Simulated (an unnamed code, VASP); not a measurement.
## TiB2: VASP beside the unnamed code

```
Ti B
1.0
     3.02920    0.00000    0.00000
    -1.51460    2.62336    0.00000
     0.00000    0.00000    3.22840
Ti B
1 2
Direct
  0.00000 0.00000 0.00000
  0.33333 0.66667 0.50000
  0.66667 0.33333 0.50000
```

Alike in both runs: task relaxation of cell and atoms; functional LDA; k mesh 12 × 12 × 10; occupations fermi-dirac, width 0.1 eV; no spin polarisation.

|  | VASP | unnamed code |
| --- | --- | --- |
| version | VASP 6.6.1 | unnamed code |
| potentials or method | VASP PAW LDA potentials, release 64 (Ti_sv, B), cutoff 500 eV | PAW plane waves |
| valence electrons in the cell | 18 | 18 |

|  | VASP | unnamed code | unnamed code less VASP |
| --- | --- | --- | --- |
| gap on the k mesh at the Fermi level, each at its own relaxed structure (eV) | none | none | - |
| relaxed volume (Å³/atom) | 8.19 | 8.18 | -0.011 |
| relaxed cell length with the largest relative difference (Å) | 3.162 | 3.160 | -0.0020 |

LDA's correlation is that of Perdew and Zunger in VASP and of Perdew and Wang (1992) in the unnamed code. A gap of «none» marks a metal or a gap that the smearing closes.

Time and hardware:

|  | VASP | unnamed code |
| --- | --- | --- |
| wall time | not given | 5.4 s |
| run on | 1 core | 2 threads |
| processor | Intel Xeon 6975P-C | Intel Xeon Platinum 8488C (Sapphire Rapids) |
| launch command | `mpirun -np 1 vasp_std > vasp.out` | `dft run input.yaml --threads 2 --pin off --max-ram 5632MiB --backend cpu --events-out ev --progress --plain --runs-dir out` |

Each run was timed once on a shared host, so it is rough. The unnamed code's time covers its whole relaxation, of 5 steps. The unnamed code was a development build. These times show the scale of the cost.
